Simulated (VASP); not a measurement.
Input of a VASP 6.6.1 run:

The input INCAR:

```
PREC     = Accurate       # precision mode
ENCUT    = 520            # plane-wave cutoff, eV
EDIFF    = 1E-6           # SCF threshold, eV
ISMEAR   = 0              # smearing method
SIGMA    = 0.1            # smearing width, eV
LREAL    = F              # projectors in reciprocal space
LASPH    = T              # aspherical terms in the spheres
NELM     = 100            # most SCF steps
ALGO     = Normal         # electronic algorithm
ISIF     = 2              # what is computed and relaxed
LWAVE    = F              # write WAVECAR
LCHARG   = F              # write CHGCAR
GGA      = PE             # functional
NBANDS   = 26             # bands
```

File KPOINTS:

```
Automatic mesh
0
Gamma
  18 18 18
```

Contents of POSCAR:

```
NbP
1.0
   -1.6735233653      1.6735233653      5.7139826273
    1.6735233653     -1.6735233653      5.7139826273
    1.6735233653      1.6735233653     -5.7139826273
Nb P
2 2
Direct
    0.7500346790      0.7500346790      0.0000000000
    0.5000346790      1.0000346790      0.5000000000
    0.3325938960      0.3325938960      0.0000000000
    0.0825938960      0.5825938960      0.5000000000
```

Potentials or basis: VASP PAW PBE potentials, release 64 (Nb_sv, P).

Command:

```sh
$ cat potpaw_PBE.64/Nb_sv/POTCAR potpaw_PBE.64/P/POTCAR > POTCAR
$ mpirun -np 1 vasp_std > vasp.out
```

What does it give for the pressure?

-0.4 GPa.

Predict the band gap on the k mesh.

zero (bands 18 and 19 overlap by 0.14 eV).

Forces in eV/Å, atoms in the order of the input:
```
Nb   0.000  0.000 -0.002
Nb   0.000  0.000 -0.002
P    0.000  0.000  0.002
P    0.000  0.000  0.002
```

Time and hardware: the PBE single point behind this (4 atoms in its input) took 33 min of wall time on one MPI rank of Intel Xeon Platinum 8488C (Sapphire Rapids). The host was shared with other jobs, which can slow a run.
